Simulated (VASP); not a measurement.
# AlN in VASP: relaxation of the atoms with PBE

Aim: the relaxation of the atoms of AlN with PBE.

Everything below comes from runs of VASP 6.6.1. Logs are shortened: lines on timing, memory, paths and dates and some standing lists are left out, and cuts for length are marked.

### Step 1. The cell of the first run

The cell holds a slab with vacuum, 20 atoms: a = 3.130 Å, b = 5.018 Å, c = 26.747 Å, α = 90.00°, β = 90.00°, γ = 90.00°.

### Step 2. Relaxation of the atoms, PBE

INCAR reads:

```
ALGO = Normal
DIPOL = 0.5 0.5 0.500
EDIFF = 1E-7
EDIFFG = -0.02
ENCUT = 520
GGA = PE
IBRION = 2
IDIPOL = 3
ISIF = 2
ISMEAR = 0
KPAR = 4
LASPH = T
LCHARG = F
LDIPOL = T
LREAL = Auto
LWAVE = F
NELM = 60
NSW = 80
PREC = Accurate
SIGMA = 0.05
```

KPOINTS reads:

```
k-points
0
Gamma
  9 6 1
```

POSCAR reads:

```
AlN
1.0
    3.1302084195      0.0000000000      0.0000000000
    0.0000000000      5.0180433204      0.0000000000
    0.0000000000      0.0000000000     26.7469733786
Al N
10 10
Direct
    0.0000000000      0.0007657741      0.2804055582
    0.5000000000      0.5007657741      0.3141893185
    0.5000000000      0.0007657741      0.3817568390
    0.0000000000      0.5007657741      0.4155405993
    0.0000000000      0.0007657741      0.4831081199
    0.5000000000      0.5007657741      0.5168918801
    0.5000000000      0.0007657741      0.5844594007
    0.0000000000      0.5007657741      0.6182431610
    0.0000000000      0.0007657741      0.6858106815
    0.5000000000      0.5007657741      0.7195944418
    0.0000000000      0.6192342259      0.2804055582
    0.5000000000      0.1192342259      0.3141893185
    0.5000000000      0.6192342259      0.3817568390
    0.0000000000      0.1192342259      0.4155405993
    0.0000000000      0.6192342259      0.4831081199
    0.5000000000      0.1192342259      0.5168918801
    0.5000000000      0.6192342259      0.5844594007
    0.0000000000      0.1192342259      0.6182431610
    0.0000000000      0.6192342259      0.6858106815
    0.5000000000      0.1192342259      0.7195944418
```

Potentials or basis: VASP PAW PBE potentials, release 64 (Al, N).

Started as:

```bash
$ cat potpaw_PBE.64/Al/POTCAR potpaw_PBE.64/N/POTCAR > POTCAR
$ mpirun -np 4 vasp_std > vasp.out
```

OUTCAR:

```text
EDIFF = 1E-7
   EDIFFG = -0.02
   ENCUT = 520
   GGA = PE
   IBRION = 2
   ISIF = 2
   ISMEAR = 0
   LASPH = T
   LREAL = Auto
   NELM = 60
   NSW = 80
   PREC = Accurate

 ion  position               nearest neighbor table
   1  0.000  0.001  0.280-  12 1.90  12 1.90  11 1.91   2 3.09   2 3.09   2 3.09   2 3.09   3 3.13
                             3 3.13
   2  0.500  0.501  0.314-  13 1.90  11 1.90  11 1.90  12 1.91   3 3.09   3 3.09   1 3.09   1 3.09
                             1 3.09   1 3.09   4 3.13   4 3.13
   3  0.500  0.001  0.382-  12 1.90  14 1.90  14 1.90  13 1.91   2 3.09   2 3.09   4 3.09   4 3.09
                             4 3.09   4 3.09   1 3.13   1 3.13   5 3.13   5 3.13
   4  0.000  0.501  0.416-  13 1.90  13 1.90  15 1.90  14 1.91   3 3.09   3 3.09   3 3.09   3 3.09
                             5 3.09   5 3.09   6 3.13   6 3.13   2 3.13   2 3.13
   5  0.000  0.001  0.483-  16 1.90  16 1.90  14 1.90  15 1.91   6 3.09   6 3.09   6 3.09   6 3.09
                             4 3.09   4 3.09   7 3.13   7 3.13   3 3.13   3 3.13
   6  0.500  0.501  0.517-  15 1.90  15 1.90  17 1.90  16 1.91   5 3.09   5 3.09   5 3.09   5 3.09
                             7 3.09   7 3.09   4 3.13   4 3.13   8 3.13   8 3.13
   7  0.500  0.001  0.584-  18 1.90  18 1.90  16 1.90  17 1.91   8 3.09   8 3.09   8 3.09   8 3.09
                             6 3.09   6 3.09   5 3.13   5 3.13   9 3.13   9 3.13
   8  0.000  0.501  0.618-  19 1.90  17 1.90  17 1.90  18 1.91   9 3.09   9 3.09   7 3.09   7 3.09
                             7 3.09   7 3.09  10 3.13  10 3.13   6 3.13   6 3.13
   9  0.000  0.001  0.686-  18 1.90  20 1.90  20 1.90  19 1.91   8 3.09   8 3.09  10 3.09  10 3.09
                            10 3.09  10 3.09   7 3.13   7 3.13
  10  0.500  0.501  0.720-  19 1.90  19 1.90  20 1.91   9 3.09   9 3.09   9 3.09   9 3.09   8 3.13
                             8 3.13
  11  0.000  0.619  0.280-   2 1.90   2 1.90   1 1.91
  12  0.500  0.119  0.314-   3 1.90   1 1.90   1 1.90   2 1.91
  13  0.500  0.619  0.382-   2 1.90   4 1.90   4 1.90   3 1.91
  14  0.000  0.119  0.416-   3 1.90   3 1.90   5 1.90   4 1.91
  15  0.000  0.619  0.483-   6 1.90   6 1.90   4 1.90   5 1.91
  16  0.500  0.119  0.517-   5 1.90   5 1.90   7 1.90   6 1.91
  17  0.500  0.619  0.584-   8 1.90   8 1.90   6 1.90   7 1.91
  18  0.000  0.119  0.618-   9 1.90   7 1.90   7 1.90   8 1.91
  19  0.000  0.619  0.686-   8 1.90  10 1.90  10 1.90   9 1.91
  20  0.500  0.119  0.720-   9 1.90   9 1.90  10 1.91

  LATTYP: Found a simple orthorhombic cell.
 ALAT       =     3.1302084195
 B/A-ratio  =     1.6031019817
 C/A-ratio  =     8.5447899290

  Lattice vectors:

 A1 = (   3.1302084195,   0.0000000000,   0.0000000000)
 A2 = (   0.0000000000,   5.0180433204,   0.0000000000)
 A3 = (   0.0000000000,   0.0000000000,  26.7469733786)

Analysis of symmetry for initial positions (statically):
=====================================================================
 Subroutine PRICEL returns:
 Original cell was already a primitive cell.

 Routine SETGRP: Setting up the symmetry group for a
 simple orthorhombic supercell.

 Subroutine GETGRP returns: Found  4 space group operations
 (whereof  2 operations were pure point group operations)
 out of a pool of  8 trial point group operations.

The static configuration has the point symmetry C_1h.
 The point group associated with its full space group is C_2v.

Analysis of symmetry for dynamics (positions and initial velocities):
=====================================================================
 Subroutine PRICEL returns:
 Original cell was already a primitive cell.

 Routine SETGRP: Setting up the symmetry group for a
 simple orthorhombic supercell.

 Subroutine GETGRP returns: Found  4 space group operations
 (whereof  2 operations were pure point group operations)
 out of a pool of  8 trial point group operations.

The dynamic configuration has the point symmetry C_1h.
 The point group associated with its full space group is C_2v.

 Subroutine INISYM returns: Found  4 space group operations
 (whereof  2 operations are pure point group operations),
 and found     1 'primitive' translations

----------------------------------------------------------------------------------------

                                     Primitive cell

  volume of cell :     420.1287

  direct lattice vectors                    reciprocal lattice vectors
     3.130208420  0.000000000  0.000000000     0.319467545  0.000000000  0.000000000
     0.000000000  5.018043320  0.000000000     0.000000000  0.199280862  0.000000000
     0.000000000  0.000000000 26.746973379     0.000000000  0.000000000  0.037387408

  length of vectors
[... 96 lines left out ...]
   number of dos      NEDOS =    301   number of ions     NIONS =     20
   total plane-waves  NPLWV = 192000
   dimension x,y,z NGX =    24 NGY =   40 NGZ =  200
   dimension x,y,z NGXF=    48 NGYF=   80 NGZF=  400
   ions per type =              10  10
   NGX,Y,Z   is equivalent  to a cutoff of  12.75, 13.25, 12.43 a.u.
   NGXF,Y,Z  is equivalent  to a cutoff of  25.49, 26.50, 24.86 a.u.
 SYSTEM =  unknown system
   PREC   = accura    normal or accurate (medium, high low for compatibility)
   ISTART =      0    job   : 0-new  1-cont  2-samecut
   ICHARG =      2    charge: 1-file 2-atom 10-const
   ISPIN  =      1    spin polarized calculation?
   LNONCOLLINEAR =      F non collinear calculations
   LSORBIT =      F    spin-orbit coupling
   LASPH  =      T    aspherical Exc in radial PAW
   ENCUT  =  520.0 eV  38.22 Ry    6.18 a.u.   5.82  9.33 49.73*2*pi/ulx,y,z
   NELM   =     60;   NELMIN=  2; NELMDL= -5     # of ELM steps
   EDIFF  = 0.1E-06   stopping-criterion for ELM
   LREAL  =      T    real-space projection
   EDIFFG = -.2E-01   stopping-criterion for IOM
   NSW    =     80    number of steps for IOM
   IBRION =      2    ionic relax: 0-MD 1-quasi-New 2-CG
   NFREE  =      1    steps in history (QN), initial steepest desc. (CG)
   ISIF   =      2    stress and relaxation
   ISYM   =      2    0-nonsym 1-usesym 2-fastsym
   POTIM  = 0.5000    time-step for ionic-motion
   TEBEG  =    0.0;   TEEND  =   0.0 temperature during run
   PSTRESS=    0.0 pullay stress
   NELECT =      80.0000    total number of electrons
   NUPDOWN=      -1.0000    fix difference up-down
   EMIN   =  10.00;   EMAX   =-10.00  energy-range for DOS
   EFERMI =   0.00;   METHOD = LEGACY
   ISMEAR =     0;   SIGMA  =   0.05  broadening in eV -4-tet -1-fermi 0-gaus
   EFERMI_NEDOS =   21; number of points for ismear=-14 and -15
   IALGO  =     38    algorithm
   IMIX   =      4    mixing-type and parameters
     AMIX     =   0.40;   BMIX     =  1.00
     AMIX_MAG =   1.60;   BMIX_MAG =  1.00
  volume/ion in A,a.u.               =      21.01       141.76
  Fermi-wavevector in a.u.,A,eV,Ry     =   0.941841  1.779821 12.069234  0.887064
  Thomas-Fermi vector in A             =   2.069391
   LORBIT       =      0    0 simple, 1 ext, 2 COOP (PROOUT), +10 PAW based schemes
   GGA     = PE    functional components
   LHFCALC =     F    Hartree Fock is set to
   AEXX    =    0.0000 exact exchange contribution
   IVDW    =     0    specifies the selected vdW correction
   LEPSILON=     F    determine dielectric tensor
   LRPA    =     F    only Hartree local field effects (RPA)
 conjugate gradient relaxation of ions
 non-spin polarized calculation
 Gauss-broadening in eV      SIGMA  =   0.05
  energy-cutoff  :      520.00
  volume of cell :      420.13
 maximum number of plane-waves:     11367
 NGX is ok and might be reduce to    24

--------------------------------------- Ionic step        1  -------------------------------------------

 number of electron      79.9999986 magnetization

 Free energy of the ion-electron system (eV)
  ---------------------------------------------------
  ext. energy  EPLUGINS =         0.00000000
  ---------------------------------------------------
  free energy    TOTEN  =      -143.66941167 eV

  energy without entropy =     -143.66941167  energy(sigma->0) =     -143.66941167

------------------------ aborting loop because EDIFF is reached ----------------------------------------

  FORCE on cell =-STRESS in cart. coord.  units (eV):
  Direction    XX          YY          ZZ          XY          YZ          ZX
  --------------------------------------------------------------------------------------
  -------------------------------------------------------------------------------------
  Total       -0.8363562     -9.4992012     -3.1408114      0.0000000      0.0000000      0.0000000
  in kB       -3.1894775    -36.2255811    -11.9776091      0.0000000      0.0000000      0.0000000
  external PRESSURE =     -17.1308892 kB  Pullay stress =       0.0000000 kB
[... 143 lines left out ...]
  FREE ENERGIE OF THE ION-ELECTRON SYSTEM (eV)
  ---------------------------------------------------
  free  energy   TOTEN  =      -144.5289451708 eV

  energy  without entropy=     -144.5289451708  energy(sigma->0) =     -144.52894517

 dipolmoment           0.000000      0.000000     -0.000000 electrons x Angstroem

[... ionic steps 4 to 19 ...]

--------------------------------------- Ionic step       20  -------------------------------------------

 number of electron      79.9999991 magnetization

------------------------ aborting loop because EDIFF is reached ----------------------------------------
[... 103 lines left out ...]
--------------------------------------- Ionic step       22  -------------------------------------------

 number of electron      79.9999991 magnetization

 dipolmoment           0.000000      0.000000      0.000000 electrons x Angstroem

 Free energy of the ion-electron system (eV)
  ---------------------------------------------------
  ext. energy  EPLUGINS =         0.00000000
  ---------------------------------------------------
  free energy    TOTEN  =      -144.71569524 eV

  energy without entropy =     -144.71569524  energy(sigma->0) =     -144.71569524

 E-fermi :   0.6484     XC(G=0):  -6.0166

 val. band max:        0.4022736991   @ k =   0.3333   0.5000   0.0000
 cond. band min:       3.0888887504   @ k =   0.0000   0.0000   0.0000
 fundamental gap:      2.6866150513
 Fermi energy:         0.6483611187

 k-point     1 :       0.0000    0.0000    0.0000
  band No.  band energies     occupation
      1     -14.9617      2.00000
      2     -14.7164      2.00000
      3     -14.2911      2.00000
      4     -13.7414      2.00000
      5     -13.2268      2.00000
      6     -12.8589      2.00000
[... 1069 lines left out ...]
     50       6.5947      0.00000
     51       6.9330      0.00000

------------------------ aborting loop because EDIFF is reached ----------------------------------------

 vacuum level on the upper side and lower side of the slab       (xc-potential included)        -0.006        -0.006

  FORCE on cell =-STRESS in cart. coord.  units (eV):
  Direction    XX          YY          ZZ          XY          YZ          ZX
  --------------------------------------------------------------------------------------
  -------------------------------------------------------------------------------------
  Total        4.6064370      1.9815433     -0.2286225      0.0000000      0.0000000      0.0000000
  in kB       17.5668305      7.5566940     -0.8718612      0.0000000      0.0000000      0.0000000
  external PRESSURE =       8.0838878 kB  Pullay stress =       0.0000000 kB
[... 35 lines left out ...]
  FREE ENERGIE OF THE ION-ELECTRON SYSTEM (eV)
  ---------------------------------------------------
  free  energy   TOTEN  =      -144.7156952385 eV

  energy  without entropy=     -144.7156952385  energy(sigma->0) =     -144.71569524

 reached required accuracy - stopping structural energy minimisation

 vacuum level on the upper side and lower side of the slab         6.033         6.033
```

Run time: 52 min. Hardware: 4 MPI ranks of Intel Xeon Platinum 8488C (Sapphire Rapids), shared host; peak memory 0.66 GiB.

What came out:

```yaml
Free_energy: -144.7157 eV
Energy_gained_by_relaxing: 52.3 meV/atom
Ionic_steps: 22
Largest_force_after_relaxing: 0.015 eV/Å
Band_gap_on_the_k_mesh: 2.69 eV (least direct gap 2.79 eV)
```

Forces in eV/Å, atoms in the order of the input:
```
Al   0.000  0.014 -0.003
Al   0.000 -0.002  0.010
Al   0.000  0.006  0.004
Al   0.000 -0.001  0.001
Al   0.000 -0.005  0.008
Al   0.000 -0.005 -0.008
Al   0.000 -0.001 -0.001
Al   0.000  0.006 -0.004
Al   0.000 -0.002 -0.010
Al   0.000  0.014  0.003
N    0.000 -0.007  0.006
N    0.000 -0.009 -0.011
N    0.000  0.007  0.003
N    0.000  0.000  0.000
N    0.000 -0.004 -0.007
N    0.000 -0.004  0.007
N    0.000  0.000  0.000
N    0.000  0.007 -0.003
N    0.000 -0.009  0.011
N    0.000 -0.007 -0.006
```

The path:
| step | energy change (eV) | largest force (eV/Å) | pressure (GPa) |
| --- | --- | --- | --- |
| 1 | 0.0000 | 2.6814 | -1.71 |
| 2 | -0.8364 | 1.2111 | -0.50 |
| 3 | -0.8595 | 1.2007 | -0.19 |
| 4 | -0.9816 | 0.5415 | 0.06 |
| 5 | -0.9818 | 0.5221 | 0.05 |
| 6 | -1.0156 | 0.3242 | 0.26 |
| 7 | -1.0156 | 0.3241 | 0.26 |
| 8 | -1.0290 | 0.1393 | 0.32 |
| 9 | -1.0301 | 0.1701 | 0.35 |
| 10 | -1.0354 | 0.0990 | 0.39 |
| 11 | -1.0358 | 0.1384 | 0.41 |
| 12 | -1.0401 | 0.0871 | 0.46 |
| 13 | -1.0407 | 0.1204 | 0.49 |
| 14 | -1.0431 | 0.0770 | 0.55 |
| 15 | -1.0431 | 0.0690 | 0.54 |
| 16 | -1.0441 | 0.0537 | 0.61 |
| 17 | -1.0441 | 0.0553 | 0.61 |
| 18 | -1.0449 | 0.0379 | 0.65 |
| 19 | -1.0455 | 0.0693 | 0.72 |
| 20 | -1.0460 | 0.0353 | 0.76 |
| 21 | -1.0462 | 0.0259 | 0.80 |
| 22 | -1.0463 | 0.0145 | 0.81 |

Final structure:
```
Al N
1.0
     3.13021    0.00000    0.00000
     0.00000    5.01804    0.00000
     0.00000    0.00000   26.74697
Al N
10 10
Direct
  0.00000 0.97539 0.29046
  0.50000 0.50802 0.31111
  0.50000 0.99881 0.38336
  0.00000 0.50375 0.41501
  0.00000 0.00155 0.48348
  0.50000 0.50155 0.51652
  0.50000 0.00375 0.58499
  0.00000 0.49881 0.61664
  0.00000 0.00802 0.68889
  0.50000 0.47539 0.70954
  0.00000 0.62466 0.28223
  0.50000 0.12654 0.31401
  0.50000 0.61991 0.38194
  0.00000 0.12098 0.41562
  0.00000 0.62039 0.48315
  0.50000 0.12039 0.51685
  0.50000 0.62098 0.58438
  0.00000 0.11991 0.61806
  0.00000 0.62654 0.68599
  0.50000 0.12466 0.71777
```

Levels at points of the mesh, in eV from the valence-band top:
| k point | band 36 | band 37 | band 38 | band 39 | band 40 | band 41 | band 42 | band 43 | band 44 | band 45 |
| --- | --- | --- | --- | --- | --- | --- | --- | --- | --- | --- |
| (0.00, 0.00, 0.00) | -0.44 | -0.35 | -0.33 | -0.15 | -0.11 | 2.69 | 2.87 | 4.53 | 5.31 | 5.32 |
| (0.00, 0.50, 0.00) | -1.06 | -0.52 | -0.52 | -0.16 | -0.16 | 3.39 | 3.39 | 4.99 | 4.99 | 5.57 |
